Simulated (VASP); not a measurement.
A run of VASP 6.6.1:

POSCAR

```
Cu3TeS2Cl
1.0
    3.6266480000      2.0863800000      3.5284950000
   -3.6775650000      2.1161010000      3.5643320000
    0.0002800000     -4.1144880000      3.4924820000
Te Cl S Cu
1 1 2 3
Direct
    0.2527400000      0.2228130000      0.2832020000
    0.5485540000      0.5911600000      0.5771740000
    0.9897120000      0.9882840000      0.4601520000
    0.5039200000      0.9727330000      0.9401650000
    0.7551630000      0.2152930000      0.7676660000
    0.7583010000      0.7610170000      0.2139630000
    0.1761780000      0.7637130000      0.7545930000
```

Contents of INCAR.step1:

```
SYSTEM = Cu3TeS2Cl
  PREC = Accurate
  ENCUT = 520
  ISMEAR = -1
  SIGMA = 0.1
  LREAL = .False.
  LASPH = .True.
  NELM = 100
  NELECT = 56.0
  NBANDS = 38
  GGA = PE
  ALGO = Normal
  EDIFF = 1E-4
  LWAVE = .True.
  LCHARG = .False.
```

Contents of INCAR.step2:

```
SYSTEM = Cu3TeS2Cl
  PREC = Accurate
  ENCUT = 520
  EDIFF = 1E-6
  ISMEAR = -1
  SIGMA = 0.1
  LREAL = .False.
  LASPH = .True.
  NELM = 100
  ALGO = Normal
  ISIF = 2
  LWAVE = .False.
  LCHARG = .True.
  METAGGA = R2SCAN
  LMIXTAU = .True.
  LELF = .True.
  LVHAR = .True.
  NELECT = 56.0
  NBANDS = 38
  ISTART = 1
```

The input KPOINTS:

```
Automatic mesh
0
Gamma
  4 4 4
  0.5 0 0
```

Potentials or basis: VASP PAW PBE potentials, release 64 (Te, Cl, S, Cu).

Command:

```bash
$ cat potpaw_PBE.64/Te/POTCAR potpaw_PBE.64/Cl/POTCAR potpaw_PBE.64/S/POTCAR potpaw_PBE.64/Cu/POTCAR > POTCAR
$ cp INCAR.step1 INCAR
$ mpirun -np 1 vasp_std > vasp.out
$ cp INCAR.step2 INCAR
$ mpirun -np 1 vasp_std > vasp.out
```

Hardware: 1 thread of Intel(R) Xeon(R) Platinum 8259CL CPU @ 2.50GHz (Skylake/Cascade Lake), on a shared host.

Question: Estimate the wall time of this run.

Answer: It took 15 min on 1 thread of Intel(R) Xeon(R) Platinum 8259CL CPU @ 2.50GHz (Skylake/Cascade Lake), on a shared host, peak memory 0.39 GiB. Counts: k points 32.
